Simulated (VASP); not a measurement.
Write the native input for VASP 6.6.1 that does the following.

```
Task                   : single point
Functional             : PBE
Potentials or basis    : VASP PAW PBE potentials, release 64 (Si, Cl)
Cutoff                 : 500 eV
k mesh                 : 12 × 12 × 12
Occupations            : gaussian, width 0.1 eV
Spin                   : no spin polarisation
Dipole correction      : no
Further INCAR settings : ALGO = Normal; EDIFF = 1e-06; NBANDS = 20
```

The structure of SiCl3 lies in POSCAR:

```
SiCl3
1.0
    0.0000000000      3.4236279691      3.4236279691
    3.4236279691      0.0000000000      3.4236279691
    3.4236279691      3.4236279691      0.0000000000
Si Cl
1 3
Direct
    0.0000000000      0.0000000000      0.0000000000
    0.5000000000      0.5000000000      0.5000000000
    0.2500000000      0.2500000000      0.2500000000
    0.7500000000      0.7500000000      0.7500000000
```

The input as run:

INCAR

```
  ALGO = Normal
  EDIFF = 1E-6
  ENCUT = 500
  GGA = PE
  GGA_COMPAT = F
  ISIF = 2
  ISMEAR = 0
  LASPH = T
  LCHARG = F
  LREAL = F
  LWAVE = F
  NBANDS = 20
  NELM = 120
  PREC = Accurate
  SIGMA = 0.1
```

KPOINTS

```
k-points
0
Gamma
  12 12 12
```

Potentials or basis: VASP PAW PBE potentials, release 64 (Si, Cl).

Command:

```sh
$ cat potpaw_PBE.64/Si/POTCAR potpaw_PBE.64/Cl/POTCAR > POTCAR
$ mpirun -np 1 vasp_std > vasp.out
```

It gave:

```yaml
Pressure: -0.1 GPa
Band_gap_on_the_k_mesh: zero (an odd number of electrons rules out a gap without spin polarisation)
```

Caveat: an odd number of electrons without spin polarisation forces a metal; a magnetic or distorted state may lie lower.

Wall time 78 s on 1 thread of Intel Xeon 8481C (shared host), peak memory 0.25 GiB.
